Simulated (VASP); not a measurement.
# Be3Te2Se (Cmc2_1) in VASP: single point with PBE

Aim: the single point of Be3Te2Se with PBE.

All numbers are computed with VASP 6.6.1; they aren't measurements. Logs are shortened: lines on timing, memory, paths and dates and some standing lists are left out, and cuts for length are marked.

### Step 1. The cell of the first run

The structure is orthorhombic, space group Cmc2_1 (No. 36). The conventional cell has a = 11.645 Å, b = 6.715 Å, c = 6.386 Å, α = 90.00°, β = 90.00°, γ = 90.00°. Within 3.0 Å of Be (site symmetry 1) lie 1 Se at 2.25 Å and 3 Te at 2.45 Å. Within 3.0 Å of Be (site symmetry m) lie 2 Se at 2.26 to 2.29 Å and 2 Te at 2.45 Å. Te (site symmetry 1) has 4 Be at 2.45 Å within 3.2 Å. Se (site symmetry m) has 4 Be at 2.25 to 2.29 Å within 3.0 Å.

### Step 2. Single point, PBE

The input, INCAR:

```
SYSTEM = Be3Te2Se
PREC = Accurate
ENCUT = 600
EDIFF = 1E-6
ISMEAR = 0
SIGMA = 0.15
LREAL = .FALSE.
LASPH = .TRUE.
NELM = 120
ALGO = Normal
ISIF = 2
LWAVE = .FALSE.
LCHARG = .TRUE.
GGA = PE
LELF = .TRUE.
LVHAR = .TRUE.
NBANDS = 36
GGA_COMPAT = .FALSE.
```

The input, KPOINTS:

```
Automatic mesh
0
G
  2 2 2
  0 0 0
```

The input, POSCAR:

```
Be3Te2Se
1.0
    5.8223312171     -3.3574689324      0.0000000000
    5.8223312171      3.3574689324      0.0000000000
    0.0000000000      0.0000000000      6.3863260721
Be Te Se
6 4 2
Direct
    0.1656091103      0.5213368533      0.1132656572
    0.4786631467      0.8343908897      0.1132656572
    0.8520640070      0.1479359930      0.1392782858
    0.8343908897      0.4786631467      0.6132656572
    0.5213368533      0.1656091103      0.6132656572
    0.1479359930      0.8520640070      0.6392782858
    0.8327254886      0.4957906077     -0.0041111919
    0.5042093923      0.1672745114     -0.0041111919
    0.4957906077      0.8327254886      0.4958888081
    0.1672745114      0.5042093923      0.4958888081
    0.1601304533      0.8398695467     -0.0025872164
    0.8398695467      0.1601304533      0.4974127836
```

Potentials or basis: VASP PAW PBE potentials, release 64 (Be, Te, Se).

Run with:

```console
$ cat potpaw_PBE.64/Be/POTCAR potpaw_PBE.64/Te/POTCAR potpaw_PBE.64/Se/POTCAR > POTCAR
$ mpirun -np 1 vasp_std > vasp.out
```

OUTCAR:

```text
SYSTEM = Be3Te2Se
   PREC = Accurate
   ENCUT = 600
   EDIFF = 1E-6
   ISMEAR = 0
   LREAL = .FALSE.
   LASPH = .TRUE.
   NELM = 120
   ISIF = 2
   GGA = PE

 ion  position               nearest neighbor table
   1  0.166  0.521  0.113-  11 2.25   8 2.45   7 2.45  10 2.45
   2  0.479  0.834  0.113-  11 2.25   7 2.45   8 2.45   9 2.45
   3  0.852  0.148  0.139-  11 2.26  12 2.29   7 2.45   8 2.45
   4  0.834  0.479  0.613-  12 2.25   9 2.45  10 2.45   7 2.45
   5  0.521  0.166  0.613-  12 2.25  10 2.45   9 2.45   8 2.45
   6  0.148  0.852  0.639-  12 2.26  11 2.29   9 2.45  10 2.45
   7  0.833  0.496  0.996-   2 2.45   1 2.45   4 2.45   3 2.45
   8  0.504  0.167  0.996-   1 2.45   2 2.45   5 2.45   3 2.45
   9  0.496  0.833  0.496-   4 2.45   5 2.45   2 2.45   6 2.45
  10  0.167  0.504  0.496-   5 2.45   4 2.45   1 2.45   6 2.45
  11  0.160  0.840  0.997-   1 2.25   2 2.25   3 2.26   6 2.29
  12  0.840  0.160  0.497-   4 2.25   5 2.25   6 2.26   3 2.29

  LATTYP: Found a base centered orthorhombic cell.
 ALAT       =     6.7149378648
 B/A-ratio  =     1.7341429911
 C/A-ratio  =     0.9510625713

  Lattice vectors:

 A1 = (  -5.8223312171,  -3.3574689324,   0.0000000000)
 A2 = (   5.8223312171,  -3.3574689324,   0.0000000000)
 A3 = (   0.0000000000,   0.0000000000,   6.3863260721)

Analysis of symmetry for initial positions (statically):
=====================================================================
 Subroutine PRICEL returns:
 Original cell was already a primitive cell.

 Routine SETGRP: Setting up the symmetry group for a
 base centered orthorhombic supercell.

 Subroutine GETGRP returns: Found  4 space group operations
 (whereof  2 operations were pure point group operations)
 out of a pool of  8 trial point group operations.

The static configuration has the point symmetry C_1h.
 The point group associated with its full space group is C_2v.

Analysis of symmetry for dynamics (positions and initial velocities):
=====================================================================
 Subroutine PRICEL returns:
 Original cell was already a primitive cell.

 Routine SETGRP: Setting up the symmetry group for a
 base centered orthorhombic supercell.

 Subroutine GETGRP returns: Found  4 space group operations
 (whereof  2 operations were pure point group operations)
 out of a pool of  8 trial point group operations.

The dynamic configuration has the point symmetry C_1h.
 The point group associated with its full space group is C_2v.

 Subroutine INISYM returns: Found  4 space group operations
 (whereof  2 operations are pure point group operations),
 and found     1 'primitive' translations

[... 111 lines left out ...]
   EFERMI_NEDOS =   21; number of points for ismear=-14 and -15
   IALGO  =     38    algorithm
   IMIX   =      4    mixing-type and parameters
     AMIX     =   0.40;   BMIX     =  1.00
     AMIX_MAG =   1.60;   BMIX_MAG =  1.00
  volume/ion in A,a.u.               =      20.81       140.41
  Fermi-wavevector in a.u.,A,eV,Ry     =   0.944841  1.785490 12.146246  0.892724
  Thomas-Fermi vector in A             =   2.072684
   LORBIT       =      0    0 simple, 1 ext, 2 COOP (PROOUT), +10 PAW based schemes
   GGA     = PE    functional components
   LHFCALC =     F    Hartree Fock is set to
   AEXX    =    0.0000 exact exchange contribution
   IVDW    =     0    specifies the selected vdW correction
   LEPSILON=     F    determine dielectric tensor
   LRPA    =     F    only Hartree local field effects (RPA)
 non-spin polarized calculation
 Gauss-broadening in eV      SIGMA  =   0.15
  energy-cutoff  :      600.00
  volume of cell :      249.68
 maximum number of plane-waves:      8399
 NGX is ok and might be reduce to    54

 number of electron      48.0000001 magnetization

 Free energy of the ion-electron system (eV)
  ---------------------------------------------------
  ext. energy  EPLUGINS =         0.00000000
  ---------------------------------------------------
  free energy    TOTEN  =       -47.87629555 eV

  energy without entropy =      -47.87629555  energy(sigma->0) =      -47.87629555

 E-fermi :   5.2504     XC(G=0):  -9.1179

 val. band max:        4.5740948730   @ k =   0.0000   0.0000   0.0000
 cond. band min:       7.0623621108   @ k =   0.5000   0.5000   0.0000
 fundamental gap:      2.4882672378
 Fermi energy:         5.2503544777

 k-point     1 :       0.0000    0.0000    0.0000
  band No.  band energies     occupation
      1      -8.8152      2.00000
      2      -8.2482      2.00000
      3      -6.8321      2.00000
      4      -6.0729      2.00000
      5      -5.7605      2.00000
      6      -5.7516      2.00000
[... 223 lines left out ...]
     35       9.4969      0.00000
     36       9.4969      0.00000

------------------------ aborting loop because EDIFF is reached ----------------------------------------

  FORCE on cell =-STRESS in cart. coord.  units (eV):
  Direction    XX          YY          ZZ          XY          YZ          ZX
  --------------------------------------------------------------------------------------
  -------------------------------------------------------------------------------------
  Total        0.2455604      0.2462050      0.3104277      0.0000000      0.0000000      0.0000000
  in kB        1.5757195      1.5798559      1.9919622      0.0000000      0.0000000      0.0000000
  external PRESSURE =       1.7158459 kB  Pullay stress =       0.0000000 kB

 VOLUME and BASIS-vectors are now :
 -----------------------------------------------------------------------------
  energy-cutoff  :      600.00
  volume of cell :      249.68
      direct lattice vectors                 reciprocal lattice vectors
     5.822331217 -3.357468932  0.000000000     0.085876255 -0.148921706  0.000000000
     5.822331217  3.357468932  0.000000000     0.085876255  0.148921706  0.000000000
     0.000000000  0.000000000  6.386326072     0.000000000  0.000000000  0.156584551

 POSITION                                       TOTAL-FORCE (eV/Angst)
 -----------------------------------------------------------------------------------
      3.99963      1.19434      0.72335        -0.003844     -0.001417     -0.000409
      7.64504      1.19434      0.72335         0.003844     -0.001417     -0.000409
      5.82233     -2.36409      0.88948         0.000000      0.011503     -0.003633
      7.64504     -1.19434      3.91651         0.003844      0.001417     -0.000409
      3.99963     -1.19434      3.91651        -0.003844      0.001417     -0.000409
      5.82233      2.36409      4.08264         0.000000     -0.011503     -0.003633
      7.73506     -1.13125      6.36007        -0.008732     -0.004328      0.001903
      3.90960     -1.13125      6.36007         0.008732     -0.004328      0.001903
      7.73506      1.13125      3.16691        -0.008732      0.004328      0.001903
      3.90960      1.13125      3.16691         0.008732      0.004328      0.001903
      5.82233      2.28220      6.36980         0.000000      0.000092      0.000644
      5.82233     -2.28220      3.17664         0.000000     -0.000092      0.000644
 -----------------------------------------------------------------------------------
    total drift:                                0.000000     -0.000000     -0.000271

  FREE ENERGIE OF THE ION-ELECTRON SYSTEM (eV)
  ---------------------------------------------------
  free  energy   TOTEN  =       -47.8762955499 eV

  energy  without entropy=      -47.8762955499  energy(sigma->0) =      -47.87629555
```

Run time: 1.7 min. Hardware: 1 thread of Intel Xeon 8481C, shared host; peak memory 0.42 GiB.

Results:

- Free energy: -47.8763 eV
- Pressure: 0.2 GPa
- Largest force: 0.012 eV/Å
- Band gap on the k mesh: 2.49 eV (least direct gap 2.61 eV)

Forces in eV/Å, atoms in the order of the input:
```
Be  -0.004 -0.001  0.000
Be   0.004 -0.001  0.000
Be   0.000  0.012 -0.004
Be   0.004  0.001  0.000
Be  -0.004  0.001  0.000
Be   0.000 -0.012 -0.004
Te  -0.009 -0.004  0.002
Te   0.009 -0.004  0.002
Te  -0.009  0.004  0.002
Te   0.009  0.004  0.002
Se   0.000  0.000  0.001
Se   0.000  0.000  0.001
```

Levels at points of the mesh, in eV from the valence-band top:
```csv
k point,band 21,band 22,band 23,band 24,band 25,band 26,band 27,band 28
"(0.00, 0.00, 0.00)",-1.11,-0.15,-0.04,0.00,2.61,2.63,3.01,3.65
"(0.50, 0.00, 0.00)",-1.26,-1.07,-1.02,-0.93,2.52,3.80,3.92,3.94
"(0.50, 0.50, 0.00)",-1.49,-1.30,-0.82,-0.74,2.49,3.85,3.87,3.91
"(0.00, 0.00, 0.50)",-0.67,-0.67,-0.61,-0.61,3.20,3.20,3.76,3.76
"(0.50, 0.00, 0.50)",-1.73,-1.73,-1.59,-1.59,2.75,2.75,3.76,3.76
"(0.50, 0.50, 0.50)",-1.69,-1.69,-1.59,-1.59,2.72,2.72,3.76,3.76
```

Caveat: the k points lie up to 0.54 Å⁻¹ apart; spin-orbit coupling is left out, which moves the levels of the heavy elements. A k mesh can miss the band edges.
